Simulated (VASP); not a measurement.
CsI, 2 atoms in the cell. Symmetry: Fm-3m, No. 225, cubic system. The conventional cell has a = 6.851 Å, b = 6.851 Å, c = 6.851 Å, α = 90.00°, β = 90.00°, γ = 90.00°. Within 4.5 Å of Cs (site symmetry m-3m) lie 6 I at 3.43 Å. I (site symmetry m-3m) has 6 Cs at 3.43 Å within 4.5 Å. 

| Quantity | Value |
| --- | --- |
| Program | VASP 6.6.1 |
| Task | single point |
| Functional | r2SCAN |
| Potentials or basis | VASP PAW PBE potentials, release 64 (Cs_sv, I) |
| Cutoff | 550 eV |
| k mesh | 6 × 6 × 6 |
| Occupations | gaussian, width 0.01 eV |
| Spin | no spin polarisation |
| Dipole correction | no |
| Further INCAR settings | ALGO = Normal; EDIFF = 1e-06; NBANDS = 15 |

Potentials or basis: VASP PAW PBE potentials, release 64 (Cs_sv, I).

The run is started by

```sh
$ cat potpaw_PBE.64/Cs_sv/POTCAR potpaw_PBE.64/I/POTCAR > POTCAR
$ cp INCAR.step1 INCAR
$ mpirun -np 1 vasp_std > vasp.out
$ cp INCAR.step2 INCAR
$ mpirun -np 1 vasp_std > vasp.out
```

Hardware: 1 thread of Intel Xeon 8259CL (shared host).

Task: How long does it take, and how much memory?

Result: Run time: 3.7 min on 1 thread of Intel Xeon 8259CL, on a shared host, peak memory 0.26 GiB. Counts: k points 16.
